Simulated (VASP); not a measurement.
ZnO, 4 atoms in the cell. It takes space group P6_3/mmc (No. 194, hexagonal). Conventional cell: a = 3.417 Å, b = 3.417 Å, c = 4.474 Å, α = 90.00°, β = 90.00°, γ = 120.00°. Within 2.6 Å of Zn (site symmetry -6m2) lie 5 O at 1.97 to 2.24 Å. O (site symmetry -6m2) has 5 Zn at 1.97 to 2.24 Å within 2.6 Å. 

| Quantity | Value |
| --- | --- |
| Program | VASP 6.6.1 |
| Task | single point |
| Functional | r2SCAN |
| Potentials or basis | VASP PAW PBE potentials, release 64 (Zn, O) |
| Cutoff | 660 eV |
| k mesh | 12 × 12 × 8 |
| Occupations | gaussian, width 0.02 eV |
| Spin | no spin polarisation |
| Dipole correction | no |
| Further INCAR settings | ALGO = Normal; EDIFF = 1e-06; NBANDS = 26 |

Potentials or basis: VASP PAW PBE potentials, release 64 (Zn, O).

Launch:

```bash
$ cat potpaw_PBE.64/Zn/POTCAR potpaw_PBE.64/O/POTCAR > POTCAR
$ cp INCAR.step1 INCAR
$ mpirun -np 1 vasp_std > vasp.out
$ cp INCAR.step2 INCAR
$ mpirun -np 1 vasp_std > vasp.out
```

Hardware: 1 thread of AMD EPYC 7R13 Processor (Zen 3) (shared host).

Q: How long does it take, and how much memory?

A: It took 9.1 min on 1 thread of AMD EPYC 7R13 Processor (Zen 3), with other jobs on the host, peak memory 0.25 GiB. Counts: k points 95.
